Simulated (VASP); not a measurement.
# CdPtC6N6 (Fm-3m) in VASP: relaxation of cell and atoms with LDA

Aim: the relaxation of cell and atoms of CdPtC6N6 with LDA.

All numbers are computed with VASP 6.6.1; they aren't measurements. Logs are shortened: lines on timing, memory, paths and dates and some standing lists are left out, and cuts for length are marked.

## Step 1: The cell of the first run

The structure is cubic, space group Fm-3m (No. 225). The conventional cell has a = 10.834 Å, b = 10.834 Å, c = 10.834 Å, α = 90.00°, β = 90.00°, γ = 90.00°. Cd (site symmetry m-3m) has 6 N at 2.32 Å within 3.1 Å. Within 2.7 Å of Pt (site symmetry m-3m) lie 6 C at 2.02 Å. C (site symmetry 4mm) has 1 N at 1.08 Å within 1.5 Å. Within 1.5 Å of N (site symmetry 4mm) lie 1 C at 1.08 Å.

## Step 2: Relaxation of cell and atoms, LDA

Contents of INCAR:

```
PREC = Accurate ; ENCUT = 600
EDIFF = 1E-7 ; ISMEAR = 0
SIGMA = 0.0783 ; LREAL = F
LASPH = T ; NELM = 120
ALGO = Normal ; ISIF = 3
LWAVE = F ; LCHARG = F
GGA = CA ; IBRION = 2
NSW = 80 ; EDIFFG = -0.01
GGA_COMPAT = F ; NELMIN = 4
```

Contents of KPOINTS:

```
regular mesh
0
Gamma
  4 4 4
```

Contents of POSCAR:

```
CdPtC6N6
1.0
    0.0000000000      5.4170356100      5.4170356100
    5.4170356100      0.0000000000      5.4170356100
    5.4170356100      5.4170356100      0.0000000000
Cd Pt C N
1 1 6 6
Direct
    0.5000000000      0.5000000000      0.5000000000
    0.0000000000      0.0000000000      0.0000000000
    0.1861000000      0.1861000000      0.8139000000
    0.8139000000      0.8139000000      0.1861000000
    0.8139000000      0.1861000000      0.1861000000
    0.1861000000      0.8139000000      0.8139000000
    0.1861000000      0.8139000000      0.1861000000
    0.8139000000      0.1861000000      0.8139000000
    0.2857000000      0.2857000000      0.7143000000
    0.7143000000      0.7143000000      0.2857000000
    0.7143000000      0.2857000000      0.2857000000
    0.2857000000      0.7143000000      0.7143000000
    0.2857000000      0.7143000000      0.2857000000
    0.7143000000      0.2857000000      0.7143000000
```

Potentials or basis: VASP PAW LDA potentials, release 64 (Cd_sv_GW, Pt_sv_GW, C, N).

Command:

```bash
$ cat potpaw_LDA.64/Cd_sv_GW/POTCAR potpaw_LDA.64/Pt_sv_GW/POTCAR potpaw_LDA.64/C/POTCAR potpaw_LDA.64/N/POTCAR > POTCAR
$ mpirun -np 1 vasp_std > vasp.out
```

OUTCAR:

```text
PREC = Accurate
   ENCUT = 600
   EDIFF = 1E-7
   ISMEAR = 0
   LREAL = F
   LASPH = T
   NELM = 120
   ISIF = 3
   GGA = CA
   IBRION = 2
   NSW = 80
   EDIFFG = -0.01
   NELMIN = 4

 ion  position               nearest neighbor table
   1  0.500  0.500  0.500-
   2  0.000  0.000  0.000-   3 2.02   4 2.02   5 2.02   6 2.02   7 2.02   8 2.02
   3  0.186  0.186  0.814-   9 1.08   2 2.02
   4  0.814  0.814  0.186-  10 1.08   2 2.02
   5  0.814  0.186  0.186-  11 1.08   2 2.02
   6  0.186  0.814  0.814-  12 1.08   2 2.02
   7  0.186  0.814  0.186-  13 1.08   2 2.02
   8  0.814  0.186  0.814-  14 1.08   2 2.02
   9  0.286  0.286  0.714-   3 1.08
  10  0.714  0.714  0.286-   4 1.08
  11  0.714  0.286  0.286-   5 1.08
  12  0.286  0.714  0.714-   6 1.08
  13  0.286  0.714  0.286-   7 1.08
  14  0.714  0.286  0.714-   8 1.08

  LATTYP: Found a face centered cubic cell.
 ALAT       =    10.8340712200

  Lattice vectors:

 A1 = (   0.0000000000,   5.4170356100,   5.4170356100)
 A2 = (   5.4170356100,   0.0000000000,   5.4170356100)
 A3 = (   5.4170356100,   5.4170356100,   0.0000000000)

Analysis of symmetry for initial positions (statically):
=====================================================================
 Subroutine PRICEL returns:
 Original cell was already a primitive cell.

 Routine SETGRP: Setting up the symmetry group for a
 face centered cubic supercell.

 Subroutine GETGRP returns: Found 48 space group operations
 (whereof 48 operations were pure point group operations)
 out of a pool of 48 trial point group operations.

The static configuration has the point symmetry O_h .

Analysis of symmetry for dynamics (positions and initial velocities):
=====================================================================
 Subroutine PRICEL returns:
 Original cell was already a primitive cell.

 Routine SETGRP: Setting up the symmetry group for a
 face centered cubic supercell.

 Subroutine GETGRP returns: Found 48 space group operations
 (whereof 48 operations were pure point group operations)
 out of a pool of 48 trial point group operations.

The dynamic configuration has the point symmetry O_h .

 Subroutine INISYM returns: Found 48 space group operations
 (whereof 48 operations are pure point group operations),
 and found     1 'primitive' translations

----------------------------------------------------------------------------------------

[... 101 lines left out ...]
   EDIFFG = -.1E-01   stopping-criterion for IOM
   NSW    =     80    number of steps for IOM
   IBRION =      2    ionic relax: 0-MD 1-quasi-New 2-CG
   NFREE  =      1    steps in history (QN), initial steepest desc. (CG)
   ISIF   =      3    stress and relaxation
   ISYM   =      2    0-nonsym 1-usesym 2-fastsym
   POTIM  = 0.5000    time-step for ionic-motion
   TEBEG  =    0.0;   TEEND  =   0.0 temperature during run
   PSTRESS=    0.0 pullay stress
   NELECT =      92.0000    total number of electrons
   NUPDOWN=      -1.0000    fix difference up-down
   EMIN   =  10.00;   EMAX   =-10.00  energy-range for DOS
   EFERMI =   0.00;   METHOD = LEGACY
   ISMEAR =     0;   SIGMA  =   0.08  broadening in eV -4-tet -1-fermi 0-gaus
   EFERMI_NEDOS =   21; number of points for ismear=-14 and -15
   IALGO  =     38    algorithm
   IMIX   =      4    mixing-type and parameters
     AMIX     =   0.40;   BMIX     =  1.00
     AMIX_MAG =   1.60;   BMIX_MAG =  1.00
  volume/ion in A,a.u.               =      22.71       153.24
  Fermi-wavevector in a.u.,A,eV,Ry     =   1.082844  2.046278 15.953516  1.172550
  Thomas-Fermi vector in A             =   2.218895
   LORBIT       =      0    0 simple, 1 ext, 2 COOP (PROOUT), +10 PAW based schemes
   GGA     = CA    functional components
   LHFCALC =     F    Hartree Fock is set to
   AEXX    =    0.0000 exact exchange contribution
   IVDW    =     0    specifies the selected vdW correction
   LEPSILON=     F    determine dielectric tensor
   LRPA    =     F    only Hartree local field effects (RPA)
 conjugate gradient relaxation of ions
 non-spin polarized calculation
 Gauss-broadening in eV      SIGMA  =   0.08
  energy-cutoff  :      600.00
  volume of cell :      317.92
 maximum number of plane-waves:     10777
 NGX is ok and might be reduce to    64
   NGX = 31   NGY = 31   NGZ = 31

--------------------------------------- Ionic step        1  -------------------------------------------

 number of electron      92.0000010 magnetization

 Free energy of the ion-electron system (eV)
  ---------------------------------------------------
  ext. energy  EPLUGINS =         0.00000000
  ---------------------------------------------------
  free energy    TOTEN  =      -114.52693670 eV

  energy without entropy =     -114.52693670  energy(sigma->0) =     -114.52693670

------------------------ aborting loop because EDIFF is reached ----------------------------------------

  FORCE on cell =-STRESS in cart. coord.  units (eV):
  Direction    XX          YY          ZZ          XY          YZ          ZX
  --------------------------------------------------------------------------------------
  -------------------------------------------------------------------------------------
  Total       21.2260930     21.2260930     21.2260930      0.0000000      0.0000000     -0.0000000
  in kB      106.9708822    106.9708822    106.9708822      0.0000000      0.0000000     -0.0000000
  external PRESSURE =     106.9708822 kB  Pullay stress =       0.0000000 kB
[... 125 lines left out ...]
  FREE ENERGIE OF THE ION-ELECTRON SYSTEM (eV)
  ---------------------------------------------------
  free  energy   TOTEN  =       -73.8036168275 eV

  energy  without entropy=      -73.8036168275  energy(sigma->0) =      -73.80361683

[... ionic steps 4 to 12 ...]

--------------------------------------- Ionic step       13  -------------------------------------------

 number of electron      92.0000010 magnetization

------------------------ aborting loop because EDIFF is reached ----------------------------------------
[... 91 lines left out ...]
--------------------------------------- Ionic step       15  -------------------------------------------

 number of electron      92.0000010 magnetization

 Free energy of the ion-electron system (eV)
  ---------------------------------------------------
  ext. energy  EPLUGINS =         0.00000000
  ---------------------------------------------------
  free energy    TOTEN  =      -117.08988855 eV

  energy without entropy =     -117.08988855  energy(sigma->0) =     -117.08988855

 E-fermi :  -3.3003     XC(G=0):  -6.9828

 val. band max:       -3.7296991674   @ k =   0.5000   0.0000   0.0000
 cond. band min:       1.5352565762   @ k =   0.5000   0.5000   0.0000
 fundamental gap:      5.2649557436
 Fermi energy:        -3.3002574591

 k-point     1 :       0.0000    0.0000    0.0000
  band No.  band energies     occupation
      1    -102.5965      2.00000
      2    -101.4759      2.00000
      3     -62.8938      2.00000
      4     -62.8938      2.00000
      5     -62.8938      2.00000
      6     -56.9566      2.00000
[... 494 lines left out ...]
  FREE ENERGIE OF THE ION-ELECTRON SYSTEM (eV)
  ---------------------------------------------------
  free  energy   TOTEN  =      -117.0898885477 eV

  energy  without entropy=     -117.0898885477  energy(sigma->0) =     -117.08988855

 reached required accuracy - stopping structural energy minimisation
```

OSZICAR:

```text
N       E                     dE             d eps       ncg     rms          rms(c)
DAV:   1     0.115146408574E+04    0.11515E+04   -0.50456E+04   976   0.171E+03
DAV:   2     0.229804758589E+02   -0.11285E+04   -0.10440E+04  1048   0.515E+02
DAV:   3    -0.137072535271E+03   -0.16005E+03   -0.15753E+03  1352   0.222E+02
[... 219 lines left out ...]
DAV:   4    -0.117089890001E+03    0.40192E-05   -0.36960E-05  1202   0.508E-02    0.207E-02
DAV:   5    -0.117089888026E+03    0.19747E-05   -0.15302E-05  1307   0.455E-02    0.251E-02
DAV:   6    -0.117089888167E+03   -0.14049E-06   -0.84951E-07  1085   0.657E-03    0.228E-02
DAV:   7    -0.117089888301E+03   -0.13450E-06   -0.10085E-07   677   0.592E-03    0.704E-03
DAV:   8    -0.117089888549E+03   -0.24756E-06   -0.98006E-07  1180   0.110E-02    0.239E-02
DAV:   9    -0.117089888548E+03    0.12733E-08   -0.10610E-07   612   0.309E-03
  15 F= -.11708989E+03 E0= -.11708989E+03  d E =-.860912E-03
```

CONTCAR:

```text
CdPtC6N6
   1.00000000000000
     0.0000000000000000    5.4127478776641480    5.4127478776641480
     5.4127478776641480   -0.0000000000000000    5.4127478776641480
     5.4127478776641480    5.4127478776641480   -0.0000000000000000
  Cd              Pt              C               N
     1     1     6     6
Direct
     0.5000000000000000    0.5000000000000000    0.5000000000000000
[... 17 lines left out ...]
  0.00000000E+00  0.00000000E+00  0.00000000E+00
  0.00000000E+00  0.00000000E+00  0.00000000E+00
  0.00000000E+00  0.00000000E+00  0.00000000E+00
  0.00000000E+00  0.00000000E+00  0.00000000E+00
  0.00000000E+00  0.00000000E+00  0.00000000E+00
  0.00000000E+00  0.00000000E+00  0.00000000E+00
  0.00000000E+00  0.00000000E+00  0.00000000E+00
  0.00000000E+00  0.00000000E+00  0.00000000E+00
  0.00000000E+00  0.00000000E+00  0.00000000E+00
  0.00000000E+00  0.00000000E+00  0.00000000E+00
  0.00000000E+00  0.00000000E+00  0.00000000E+00
```

Run time: 35 min. Hardware: 1 thread of Intel Xeon 6975P-C (Granite Rapids), shared host; peak memory 0.64 GiB.

What came out:

| Quantity | Value |
| --- | --- |
| Free energy | -117.0899 eV |
| Relaxed volume | 22.65 Å³/atom |
| Relaxed cell | a = 7.655 Å, b = 7.655 Å, c = 7.655 Å, α = 60.00°, β = 60.00°, γ = 60.00° |
| Space group after relaxing (to 0.1 Å) | Fm-3m (No. 225) |
| Pressure after relaxing | 0.0 GPa |
| Band gap on the k mesh | 5.26 eV (least direct gap 5.45 eV) |

Final structure:
```
Cd Pt C N
1.0
     0.00000    5.41275    5.41275
     5.41275    0.00000    5.41275
     5.41275    5.41275    0.00000
Cd Pt C N
1 1 6 6
Direct
  0.50000 0.50000 0.50000
  0.00000 0.00000 0.00000
  0.18360 0.18360 0.81640
  0.81640 0.81640 0.18360
  0.81640 0.18360 0.18360
  0.18360 0.81640 0.81640
  0.18360 0.81640 0.18360
  0.81640 0.18360 0.81640
  0.29029 0.29029 0.70971
  0.70971 0.70971 0.29029
  0.70971 0.29029 0.29029
  0.29029 0.70971 0.70971
  0.29029 0.70971 0.29029
  0.70971 0.29029 0.70971
```

Levels at points of the mesh, in eV from the valence-band top:
| k point | band 44 | band 45 | band 46 | band 47 | band 48 | band 49 |
| --- | --- | --- | --- | --- | --- | --- |
| (0.00, 0.00, 0.00) | -0.85 | -0.49 | -0.49 | 5.58 | 5.58 | 6.16 |
| (0.50, 0.00, 0.00) | -0.74 | 0.00 | 0.00 | 5.46 | 5.46 | 6.08 |
| (0.50, 0.50, 0.00) | -0.56 | -0.49 | -0.34 | 5.26 | 5.63 | 6.07 |

Caveat: spin-orbit coupling is left out, which moves the levels of the heavy elements. A k mesh can miss the band edges.
